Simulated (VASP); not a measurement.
Wanted: the native input for a VASP 6.6.1 run.

```yaml
Task: single point
Functional: PBE
Potentials_or_basis: VASP PAW PBE potentials, release 64 (Zr_sv)
Cutoff: 520 eV
k_mesh: 17 × 17 × 9
Occupations: fermi-dirac, width 0.1 eV
Spin: no spin polarisation
Dipole_correction: no
Further_INCAR_settings: ALGO = Normal; EDIFF = 1e-07; NBANDS = 19
```

The structure of Zr lies in POSCAR:

```
Zr
1.0
    2.4612729064      0.0000000000      0.0000000000
   -1.2306364532      2.1315248626      0.0000000000
    0.0000000000      0.0000000000      4.4144607799
Zr
2
Direct
    0.3333333333      0.6666666667      0.2500000000
    0.6666666667      0.3333333333      0.7500000000
```

These files were run (other wordings do the same):

INCAR

```
PREC     = Accurate       # precision mode
ENCUT    = 520            # plane-wave cutoff, eV
EDIFF    = 1E-7           # SCF threshold, eV
ISMEAR   = -1             # smearing method
SIGMA    = 0.1            # smearing width, eV
LREAL    = F              # projectors in reciprocal space
LASPH    = T              # aspherical terms in the spheres
NELM     = 100            # most SCF steps
ALGO     = Normal         # electronic algorithm
ISIF     = 2              # what is computed and relaxed
LWAVE    = F              # write WAVECAR
LCHARG   = F              # write CHGCAR
GGA      = PE             # functional
NBANDS   = 19             # bands
```

KPOINTS

```
regular mesh
0
Gamma
  17 17 9
```

Potentials or basis: VASP PAW PBE potentials, release 64 (Zr_sv).

Launch:

```console
$ cat potpaw_PBE.64/Zr_sv/POTCAR > POTCAR
$ mpirun -np 1 vasp_std > vasp.out
```

It gave:

```yaml
Pressure: 201.7 GPa
Band_gap_on_the_k_mesh: zero (bands 12 and 13 overlap by 1.74 eV)
```

Caveat: the cell stands under pressure.

Run time: 49 s on 1 thread of Intel(R) Xeon(R) Platinum 8488C (Sapphire Rapids), with other jobs on the host, peak memory 0.18 GiB.
